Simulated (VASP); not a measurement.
# Ca3As (P3m1) in VASP: single point with PBE

Aim: the single point of Ca3As with PBE.

Everything below comes from runs of VASP 6.6.1. Logs are shortened: lines on timing, memory, paths and dates and some standing lists are left out, and cuts for length are marked.

## (1) The cell of the first run

The typed cell holds 4 atoms: a = 4.192 Å, b = 4.192 Å, c = 9.871 Å, α = 90.00°, β = 90.00°, γ = 120.00°.

The cell was generated, and may not be a known phase.

## (2) Single point, PBE

Contents of INCAR:

```
SYSTEM = Ca3As
  ALGO = Normal
  EDIFF = 1E-6
  ENCUT = 500
  GGA = PE
  GGA_COMPAT = .False.
  ISIF = 2
  ISMEAR = 0
  LASPH = .True.
  LCHARG = .False.
  LREAL = .False.
  LWAVE = .False.
  NBANDS = 26
  NELM = 120
  PREC = Accurate
  SIGMA = 0.2
```

Contents of KPOINTS:

```
k-points
0
Gamma
  6 6 3
  0 0 0
```

Contents of POSCAR:

```
Ca3As
1.0
    4.1922073305      0.0000000000      0.0000000000
   -2.0961036652      3.6305580461      0.0000000000
    0.0000000000      0.0000000000      9.8708538771
Ca As
3 1
Direct
    0.0000000000      0.0000000000      0.4816058363
    0.0000000000      0.0000000000      0.1515745509
    0.6666666667      0.3333333333      0.8162905631
    0.6666666667      0.3333333333      0.3166184996
```

Potentials or basis: VASP PAW PBE potentials, release 64 (Ca_sv, As).

On the command line:

```console
$ cat potpaw_PBE.64/Ca_sv/POTCAR potpaw_PBE.64/As/POTCAR > POTCAR
$ mpirun -np 1 vasp_std > vasp.out
```

OUTCAR:

```text
SYSTEM = Ca3As
   EDIFF = 1E-6
   ENCUT = 500
   GGA = PE
   ISIF = 2
   ISMEAR = 0
   LASPH = .True.
   LREAL = .False.
   NELM = 120
   PREC = Accurate

 ion  position               nearest neighbor table
   1  0.000  0.000  0.482-   4 2.92   4 2.92   4 2.92
   2  0.000  0.000  0.152-   4 2.92   4 2.92   4 2.92
   3  0.667  0.333  0.816-
   4  0.667  0.333  0.317-   1 2.92   1 2.92   1 2.92   2 2.92   2 2.92   2 2.92

  LATTYP: Found a hexagonal cell.
 ALAT       =     4.1922073305
 C/A-ratio  =     2.3545719710

  Lattice vectors:

 A1 = (   4.1922073305,   0.0000000000,   0.0000000000)
 A2 = (  -2.0961036652,   3.6305580461,   0.0000000000)
 A3 = (   0.0000000000,   0.0000000000,   9.8708538771)

Analysis of symmetry for initial positions (statically):
=====================================================================
 Subroutine PRICEL returns:
 Original cell was already a primitive cell.

 Routine SETGRP: Setting up the symmetry group for a
 hexagonal supercell.

 Subroutine GETGRP returns: Found  6 space group operations
 (whereof  6 operations were pure point group operations)
 out of a pool of 24 trial point group operations.

The static configuration has the point symmetry C_3v.

Analysis of symmetry for dynamics (positions and initial velocities):
=====================================================================
 Subroutine PRICEL returns:
 Original cell was already a primitive cell.

 Routine SETGRP: Setting up the symmetry group for a
 hexagonal supercell.

 Subroutine GETGRP returns: Found  6 space group operations
 (whereof  6 operations were pure point group operations)
 out of a pool of 24 trial point group operations.

The dynamic configuration has the point symmetry C_3v.

 Subroutine INISYM returns: Found  6 space group operations
 (whereof  6 operations are pure point group operations),
 and found     1 'primitive' translations

----------------------------------------------------------------------------------------

                                     Primitive cell

  volume of cell :     150.2349

  direct lattice vectors                    reciprocal lattice vectors
     4.192207330  0.000000000  0.000000000     0.238537821  0.137719875  0.000000000
    -2.096103665  3.630558046  0.000000000     0.000000000  0.275439750  0.000000000
     0.000000000  0.000000000  9.870853877     0.000000000  0.000000000  0.101308358

  length of vectors
     4.192207330  4.192207330  9.870853877     0.275439750  0.275439750  0.101308358

  position of ions in fractional coordinates (direct lattice)
     0.000000000  0.000000000  0.481605836
     0.000000000  0.000000000  0.151574551
     0.666666667  0.333333333  0.816290563
     0.666666667  0.333333333  0.316618500

  ion indices of the primitive-cell ions
   primitive index   ion index
                 1           1
                 2           2
                 3           3
                 4           4

----------------------------------------------------------------------------------------

 KPOINTS: k-points

Automatic generation of k-mesh.
 Grid dimensions read from file:
 generate k-points for:    6    6    3

 Generating k-lattice:

  Cartesian coordinates                     Fractional coordinates (reciprocal lattice)
     0.039756303  0.022953312  0.000000000     0.166666667  0.000000000  0.000000000
     0.000000000  0.045906625  0.000000000     0.000000000  0.166666667  0.000000000
     0.000000000  0.000000000  0.033769453     0.000000000  0.000000000  0.333333333

  Length of vectors
     0.045906625  0.045906625  0.033769453

  Shift w.r.t. Gamma in fractional coordinates (k-lattice)
     0.000000000  0.000000000  0.000000000

 Subroutine IBZKPT returns following result:
 ===========================================

 Found     17 irreducible k-points:

 Following reciprocal coordinates:
            Coordinates               Weight
  0.000000  0.000000  0.000000      1.000000
  0.166667  0.000000  0.000000      6.000000
  0.333333  0.000000  0.000000      6.000000
  0.500000 -0.000000  0.000000      3.000000
  0.166667  0.166667  0.000000      6.000000
  0.333333  0.166667  0.000000     12.000000
[... 9 lines left out ...]
 -0.166667  0.500000  0.333333     12.000000
  0.333333  0.333333  0.333333      4.000000
   k-points           NKPTS =     17   k-points in BZ     NKDIM =     17   number of bands    NBANDS=     26
   number of dos      NEDOS =    301   number of ions     NIONS =      4
   total plane-waves  NPLWV =  73728
   dimension x,y,z NGX =    32 NGY =   32 NGZ =   72
   dimension x,y,z NGXF=    64 NGYF=   64 NGZF=  144
   ions per type =               3   1
   NGX,Y,Z   is equivalent  to a cutoff of  12.69, 12.69, 12.13 a.u.
   NGXF,Y,Z  is equivalent  to a cutoff of  25.38, 25.38, 24.25 a.u.
 SYSTEM =  Ca3As
   PREC   = accura    normal or accurate (medium, high low for compatibility)
   ISTART =      0    job   : 0-new  1-cont  2-samecut
   ICHARG =      2    charge: 1-file 2-atom 10-const
   ISPIN  =      1    spin polarized calculation?
   LNONCOLLINEAR =      F non collinear calculations
   LSORBIT =      F    spin-orbit coupling
   LASPH  =      T    aspherical Exc in radial PAW
   ENCUT  =  500.0 eV  36.75 Ry    6.06 a.u.   7.64  7.64 18.00*2*pi/ulx,y,z
   NELM   =    120;   NELMIN=  2; NELMDL= -5     # of ELM steps
   EDIFF  = 0.1E-05   stopping-criterion for ELM
   LREAL  =      F    real-space projection
   EDIFFG = 0.1E-04   stopping-criterion for IOM
   NSW    =      0    number of steps for IOM
   IBRION =     -1    ionic relax: 0-MD 1-quasi-New 2-CG
   NFREE  =      0    steps in history (QN), initial steepest desc. (CG)
   ISIF   =      2    stress and relaxation
   ISYM   =      2    0-nonsym 1-usesym 2-fastsym
   POTIM  = 0.5000    time-step for ionic-motion
   TEBEG  =    0.0;   TEEND  =   0.0 temperature during run
   PSTRESS=    0.0 pullay stress
   NELECT =      35.0000    total number of electrons
   NUPDOWN=      -1.0000    fix difference up-down
   EMIN   =  10.00;   EMAX   =-10.00  energy-range for DOS
   EFERMI =   0.00;   METHOD = LEGACY
   ISMEAR =     0;   SIGMA  =   0.20  broadening in eV -4-tet -1-fermi 0-gaus
   EFERMI_NEDOS =   21; number of points for ismear=-14 and -15
   IALGO  =     38    algorithm
   IMIX   =      4    mixing-type and parameters
     AMIX     =   0.40;   BMIX     =  1.00
     AMIX_MAG =   1.60;   BMIX_MAG =  1.00
  volume/ion in A,a.u.               =      37.56       253.46
  Fermi-wavevector in a.u.,A,eV,Ry     =   1.007335  1.903587 13.806153  1.014724
  Thomas-Fermi vector in A             =   2.140133
   LORBIT       =      0    0 simple, 1 ext, 2 COOP (PROOUT), +10 PAW based schemes
   GGA     = PE    functional components
   LHFCALC =     F    Hartree Fock is set to
   AEXX    =    0.0000 exact exchange contribution
   IVDW    =     0    specifies the selected vdW correction
   LEPSILON=     F    determine dielectric tensor
   LRPA    =     F    only Hartree local field effects (RPA)
 non-spin polarized calculation
 Gauss-broadening in eV      SIGMA  =   0.20
  energy-cutoff  :      500.00
  volume of cell :      150.23
 maximum number of plane-waves:      3852
 NGX is ok and might be reduce to    32
   NGX = 15   NGY = 15   NGZ = 35

 number of electron      34.9999996 magnetization

 Free energy of the ion-electron system (eV)
  ---------------------------------------------------
  ext. energy  EPLUGINS =         0.00000000
  ---------------------------------------------------
  free energy    TOTEN  =       -12.57163761 eV

  energy without entropy =      -12.49891875  energy(sigma->0) =      -12.53527818

 E-fermi :   1.9894     XC(G=0):  -7.8530

 val. band max:        1.8398407976   @ k =   0.3333   0.0000   0.3333
 cond. band min:       2.0227876562   @ k =   0.3333   0.3333   0.3333
 fundamental gap:      0.1829468586
 Fermi energy:         1.9894448019

 k-point     1 :       0.0000    0.0000    0.0000
  band No.  band energies     occupation
      1     -40.5881      2.00000
      2     -39.1080      2.00000
      3     -39.0855      2.00000
      4     -21.5853      2.00000
      5     -21.5130      2.00000
      6     -21.5130      2.00000
[... 18 lines left out ...]
     25       4.9519      0.00000
     26       4.9519      0.00000

 k-point     2 :       0.1667    0.0000    0.0000
  band No.  band energies     occupation
      1     -40.5873      2.00000
      2     -39.1070      2.00000
      3     -39.0845      2.00000
      4     -21.5837      2.00000
      5     -21.5248      2.00000
      6     -21.5159      2.00000
[... 18 lines left out ...]
     25       4.7532      0.00000
     26       4.8104      0.00000

 k-point     3 :       0.3333    0.0000    0.0000
  band No.  band energies     occupation
      1     -40.5857      2.00000
      2     -39.1049      2.00000
      3     -39.0827      2.00000
      4     -21.5805      2.00000
      5     -21.5482      2.00000
      6     -21.5217      2.00000
[... 18 lines left out ...]
     25       4.8356      0.00000
     26       5.0778      0.00000

 k-point     4 :       0.5000   -0.0000    0.0000
  band No.  band energies     occupation
      1     -40.5849      2.00000
      2     -39.1039      2.00000
      3     -39.0817      2.00000
      4     -21.5790      2.00000
      5     -21.5598      2.00000
      6     -21.5246      2.00000
[... 18 lines left out ...]
     25       5.3591      0.00000
     26       5.5248      0.00000
[... 293 lines left out ...]
      1     -40.5849      2.00000
      2     -39.1039      2.00000
      3     -39.0817      2.00000
      4     -21.5790      2.00000
      5     -21.5539      2.00000
      6     -21.5306      2.00000
[... 18 lines left out ...]
     25       5.1852      0.00000
     26       5.5050      0.00000

 k-point    16 :      -0.1667    0.5000    0.3333
  band No.  band energies     occupation
      1     -40.5849      2.00000
      2     -39.1039      2.00000
      3     -39.0817      2.00000
      4     -21.5790      2.00000
      5     -21.5539      2.00000
      6     -21.5306      2.00000
[... 18 lines left out ...]
     25       5.1847      0.00000
     26       5.5093      0.00000

 k-point    17 :       0.3333    0.3333    0.3333
  band No.  band energies     occupation
      1     -40.5845      2.00000
      2     -39.1034      2.00000
      3     -39.0812      2.00000
      4     -21.5782      2.00000
      5     -21.5461      2.00000
      6     -21.5457      2.00000
[... 18 lines left out ...]
     25       5.1795      0.00000
     26       5.3596      0.00000

------------------------ aborting loop because EDIFF is reached ----------------------------------------

  FORCE on cell =-STRESS in cart. coord.  units (eV):
  Direction    XX          YY          ZZ          XY          YZ          ZX
  --------------------------------------------------------------------------------------
  -------------------------------------------------------------------------------------
  Total        0.1219843      0.1219843      0.5027150      0.0000000      0.0000000     -0.0000000
  in kB        1.3008989      1.3008989      5.3611941      0.0000000      0.0000000     -0.0000000
  external PRESSURE =       2.6543306 kB  Pullay stress =       0.0000000 kB

 VOLUME and BASIS-vectors are now :
 -----------------------------------------------------------------------------
  energy-cutoff  :      500.00
  volume of cell :      150.23
      direct lattice vectors                 reciprocal lattice vectors
     4.192207330  0.000000000  0.000000000     0.238537821  0.137719875  0.000000000
    -2.096103665  3.630558046  0.000000000     0.000000000  0.275439750  0.000000000
     0.000000000  0.000000000  9.870853877     0.000000000  0.000000000  0.101308358

 POSITION                                       TOTAL-FORCE (eV/Angst)
 -----------------------------------------------------------------------------------
      0.00000      0.00000      4.75386        -0.000000      0.000000     -0.004017
      0.00000      0.00000      1.49617        -0.000000      0.000000      0.002229
      2.09610      1.21019      8.05748         0.000000     -0.000000      0.003383
      2.09610      1.21019      3.12529         0.000000      0.000000     -0.001595
 -----------------------------------------------------------------------------------
    total drift:                               -0.000000      0.000000      0.000085

  FREE ENERGIE OF THE ION-ELECTRON SYSTEM (eV)
  ---------------------------------------------------
  free  energy   TOTEN  =       -12.5716376144 eV

  energy  without entropy=      -12.4989187465  energy(sigma->0) =      -12.53527818
```

It took 65 s on 1 thread of Intel Xeon 8481C, shared host; peak memory 0.28 GiB.

Results:

| Property | Result |
| --- | --- |
| Free energy | -12.5716 eV |
| Pressure | 0.3 GPa |
| Largest force | 0.004 eV/Å |
| Band gap on the k mesh | zero (an odd number of electrons rules out a gap without spin polarisation) |

Forces in eV/Å, atoms in the order of the input:
```
Ca   0.000  0.000 -0.004
Ca   0.000  0.000  0.002
Ca   0.000  0.000  0.003
As   0.000  0.000 -0.002
```

Levels at points of the mesh, in eV from the Fermi level:
| k point | band 13 | band 14 | band 15 | band 16 | band 17 | band 18 | band 19 | band 20 | band 21 | band 22 |
| --- | --- | --- | --- | --- | --- | --- | --- | --- | --- | --- |
| (0.00, 0.00, 0.00) | -9.75 | -3.11 | -3.03 | -0.36 | -0.36 | 0.11 | 0.36 | 2.05 | 2.05 | 2.12 |
| (0.50, 0.00, 0.00) | -9.23 | -2.73 | -1.64 | -0.73 | -0.70 | -0.21 | 0.06 | 1.04 | 1.46 | 1.92 |

The gap in the log of VASP goes by the Fermi energy; the results here count the filled bands.